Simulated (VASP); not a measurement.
A run of VASP 6.6.1 is set up as follows.

Contents of INCAR:

```
PREC     = Accurate       # precision mode
ENCUT    = 520            # plane-wave cutoff, eV
EDIFF    = 1E-8           # SCF threshold, eV
ISMEAR   = -1             # smearing method
SIGMA    = 0.05           # smearing width, eV
LREAL    = F              # projectors in reciprocal space
LASPH    = T              # aspherical terms in the spheres
NELM     = 150            # most SCF steps
ALGO     = Normal         # electronic algorithm
ISIF     = 2              # what is computed and relaxed
LWAVE    = F              # write WAVECAR
LCHARG   = F              # write CHGCAR
ISPIN    = 2              # spin polarisation
MAGMOM   = 4              # initial moments
LORBIT   = 11             # projections on sites
LMAXMIX  = 4              # l up to which the mixer works
GGA      = PE             # functional
LEFG     = T            
NBANDS   = 16             # bands
```

Contents of KPOINTS:

```
Automatic mesh
0
Gamma
  14 14 14
```

Contents of POSCAR:

```
Mn
1.0
    2.3325505822      0.0000000000      0.0000000000
    0.0000000000      2.3325505822      0.0000000000
    0.0000000000      0.0000000000      2.3325505822
Mn
1
Direct
    0.0000000000      0.0000000000      0.0000000000
```

Potentials or basis: VASP PAW PBE potentials, release 64 (Mn_pv).

The run is started by

```bash
$ cat potpaw_PBE.64/Mn_pv/POTCAR > POTCAR
$ mpirun -np 1 vasp_std > vasp.out
```

Task: What does it give for the pressure?

Result: -10.1 GPa.

Task: Estimate the net moment.

Result: 0.57 μB per cell.

Task: What does it give for the site moments?

Result: Mn +0.57 μB.

Caveat: without QUAD_EFG the Cq values of the log hold for a quadrupole moment of 1 mb, not for the nuclei; the moment fell far below its start of 4 μB, so a state of higher moment may lie lower in energy.

The VASP run behind this took 25 s of wall time on one MPI rank of Intel Xeon 6975P-C (Granite Rapids). The host was shared, so the time is rough.
